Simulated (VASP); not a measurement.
The system is TiPdSe2.

```
Ti Pd Se
1.0
     3.60000    0.00000    0.00000
     0.00000    3.60000    0.00000
     0.00000    0.00000    6.30000
Ti Pd Se
1 1 2
Direct
  0.00000 0.50000 0.00000
  0.50000 0.00000 0.50000
  0.00000 0.00000 0.25000
  0.00000 0.00000 0.75000
```

* Program: VASP 6.6.1
* Task: relaxation of cell and atoms
* Functional: PBE
* Potentials or basis: VASP PAW PBE potentials, release 64 (Ti_sv, Pd, Se)
* Cutoff: 500 eV
* k mesh: 4 × 4 × 2
* Occupations: gaussian, width 0.15 eV
* Spin: collinear spin
* Starting moments: [1.0, 0.0, 0.0, 0.0] μB

At the start: pressure 16.3 GPa; volume 20.41 Å³/atom.

**Question.** How do energy, volume and symmetry change on relaxing?

**Answer.** Over 8 steps the energy falls by 168.8 meV/atom and the volume is 23.26 Å³/atom (+14.0 %); space group Pmmm (No. 47, to 0.1 Å) before and after; moment 1.15 μB per cell.

Step by step:
```tsv
step	energy change (eV)	largest force (eV/Å)	pressure (GPa)	volume (Å³)
1	0.0000	0.6296	16.29	81.65
2	-0.1311	0.2915	-8.42	108.55
3	-0.6567	0.0993	0.31	94.23
4	-0.6581	0.0754	-0.37	95.06
5	-0.6581	0.0833	-0.15	94.78
6	-0.6657	0.0346	-0.12	94.34
7	-0.6745	0.0930	0.02	93.07
8	-0.6751	0.0237	-0.06	93.04
```

Final structure:
```
CELL_PARAMETERS angstrom
3.66472 0.00000 0.00000
0.00000 3.65697 0.00000
0.00000 0.00000 6.94241
ATOMIC_POSITIONS crystal
Ti 0.00000 0.50000 0.00000
Pd 0.50000 0.00000 0.50000
Se 0.00000 0.00000 0.25389
Se 0.00000 0.00000 0.74611
```

Caveat: the k points lie up to 0.45 Å⁻¹ apart in the final cell.

Timing: the PBE cell relaxation behind this (4 atoms in its input) took 14 min of wall time on one MPI rank of virtual AMD Turin. Command: `mpirun -np 1 vasp_std > vasp.out`. The host was shared, so the time is rough.
